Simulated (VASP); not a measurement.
Set up this calculation in VASP 6.6.1, as the native input.

```yaml
Task: single point
Functional: PBE
Potentials_or_basis: VASP PAW PBE potentials, release 64 (Ta_pv, Al, B)
Cutoff: 500 eV
k_mesh: 8 × 8 × 8
Occupations: gaussian, width 0.1 eV
Spin: no spin polarisation
Dipole_correction: no
Further_INCAR_settings: ALGO = Normal; EDIFF = 1e-06; NBANDS = 78
```

The structure of Ta5AlB2 lies in POSCAR:

```
Ta5AlB2
1.0
   -3.1473513010      3.1473513010      5.8829366950
    3.1473513010     -3.1473513010      5.8829366950
    3.1473513010      3.1473513010     -5.8829366950
Ta Al B
10 2 4
Direct
    0.8029942557      0.3029942557      0.8358972475
    0.5329029918      0.0329029918      0.8358972475
    0.1970057443      0.6970057443      0.1641027525
    0.4670970082      0.9670970082      0.1641027525
    0.3029942557      0.4670970082      0.5000000000
    0.0329029918      0.1970057443      0.5000000000
    0.6970057443      0.5329029918      0.5000000000
    0.9670970082      0.8029942557      0.5000000000
    0.5000000000      0.5000000000      0.0000000000
    0.0000000000      0.0000000000      0.0000000000
    0.2500000000      0.2500000000      0.0000000000
    0.7500000000      0.7500000000      0.0000000000
    0.6199607618      0.8800392382      0.5000000000
    0.3800392382      0.1199607618      0.5000000000
    0.1199607618      0.6199607618      0.7399215235
    0.8800392382      0.3800392382      0.2600784765
```

The input as run:

INCAR

```
SYSTEM = Ta5AlB2
PREC = Accurate
ENCUT = 500
EDIFF = 1E-6
ISMEAR = 0
SIGMA = 0.1
LREAL = .False.
LASPH = .True.
NELM = 120
ALGO = Normal
ISIF = 2
LWAVE = .False.
LCHARG = .False.
GGA = PE
NBANDS = 78
GGA_COMPAT = .False.
```

KPOINTS

```
regular mesh
0
Gamma
  8 8 8
  0 0 0
```

Potentials or basis: VASP PAW PBE potentials, release 64 (Ta_pv, Al, B).

Launch:

```bash
$ cat potpaw_PBE.64/Ta_pv/POTCAR potpaw_PBE.64/Al/POTCAR potpaw_PBE.64/B/POTCAR > POTCAR
$ mpirun -np 1 vasp_std > vasp.out
```

It gave:

```
Pressure               : 0.2 GPa
Largest force          : 0.013 eV/Å
Band gap on the k mesh : zero (bands 64 and 65 overlap by 0.77 eV)
```

Caveat: spin-orbit coupling is left out, which moves the levels of the heavy elements.

Wall time 27 min on 1 thread of Intel Xeon 8259CL (shared host), peak memory 0.89 GiB.
